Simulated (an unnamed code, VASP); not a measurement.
**RbLa2Cl2: VASP beside the unnamed code**

File INCAR:

```
SYSTEM = RbLa2Cl2
PREC = Accurate ; ENCUT = 600
EDIFF = 1E-7 ; ISMEAR = 0
SIGMA = 0.1 ; LREAL = .False.
LASPH = .True. ; NELM = 100
ALGO = Normal ; ISIF = 3
LWAVE = .False. ; LCHARG = .False.
GGA = PE ; IBRION = 2
NSW = 90 ; EDIFFG = -0.04
```

KPOINTS

```
Automatic mesh
0
Gamma
  6 6 4
  0 0 0
```

File POSCAR:

```
RbLa2Cl2
1.0
    5.3639140700      0.0000000000      0.0000000000
   -2.6819570400      4.6452858500      0.0000000000
    0.0000000000      0.0000000000      7.2268413000
Rb La Cl
1 2 2
Direct
    0.0000000000      0.0000000000      0.5000000000
    0.3333333300      0.6666666700      0.5000000000
    0.6666666700      0.3333333300      0.5000000000
    0.3333333300      0.6666666700      0.0000000000
    0.6666666700      0.3333333300      0.0000000000
```

Input for the unnamed code:

```yaml
crystal:
  lattice:
    - [5.36391407, 0.0, 0.0]
    - [-2.68195704, 4.64528585, 0.0]
    - [0.0, 0.0, 7.2268413]
  atoms:
    - { symbol: Rb, position: [0.0, 0.0, 0.5] }
    - { symbol: La, position: [0.33333333, 0.66666667, 0.5] }
    - { symbol: La, position: [0.66666667, 0.33333333, 0.5] }
    - { symbol: Cl, position: [0.33333333, 0.66666667, 0.0] }
    - { symbol: Cl, position: [0.66666667, 0.33333333, 0.0] }
basis:
  ecutwfc: 420
kpoints:
  mp_grid: { grid: [6, 6, 4] }
hamiltonian:
  xc: pbe
scf:
  occupations: { method: gaussian, width: 0.1 }
  lower_state_search: "off"
output:
  forces: true
  stress: true
  eigenvalues: true
relax:
  adjacent_minimum: "off"
  f_tol: 0.04
  max_steps: 70
  cell: { stress_tol: 0.4 }
```

Alike in both runs: task relaxation of cell and atoms; functional PBE; k mesh 6 × 6 × 4; occupations gaussian, width 0.1 eV; no spin polarisation.

```csv
,VASP,unnamed code
version,VASP 6.6.1,unnamed code
potentials or method,"VASP PAW PBE potentials, release 64 (Rb_sv, La, Cl), cutoff 600 eV","scalar-relativistic, plane waves, PAW"
valence electrons in the cell,45,45
```

The unnamed code gave:

| Property | Result |
| --- | --- |
| gap on the k mesh at the Fermi level, each at its own relaxed structure (eV) | none |
| relaxed volume (Å³/atom) | 48.02 |
| relaxed cell length with the largest relative difference (Å) | 7.052 |

Question: Which values does VASP return?

Answer: gap on the k mesh at the Fermi level, each at its own relaxed structure (eV): none; relaxed volume (Å³/atom): 48.91; relaxed cell length with the largest relative difference (Å): 7.116.

A gap of «none» marks a metal or a gap that the smearing closes.

Spin-orbit coupling is off throughout. Noted on VASP's run: the volume moved by over 15 %.

Run times:

|  | VASP | unnamed code |
| --- | --- | --- |
| wall time | not given | 92 s |
| run on | 1 core | 1 thread |
| processor | AMD EPYC 9R45 (Zen 5) | Arm Neoverse V2 |
| launch command | `mpirun -np 1 vasp_std > vasp.out` | `dft run input.yaml --threads 1 --pin off --max-ram 2560MiB --backend cpu --events-out ev --progress --plain --runs-dir out` |

Each run was timed once on a host shared with other jobs, which can slow it. The unnamed code's time covers its whole relaxation, of 11 steps. The unnamed code was a development build. These times show the scale of the cost.
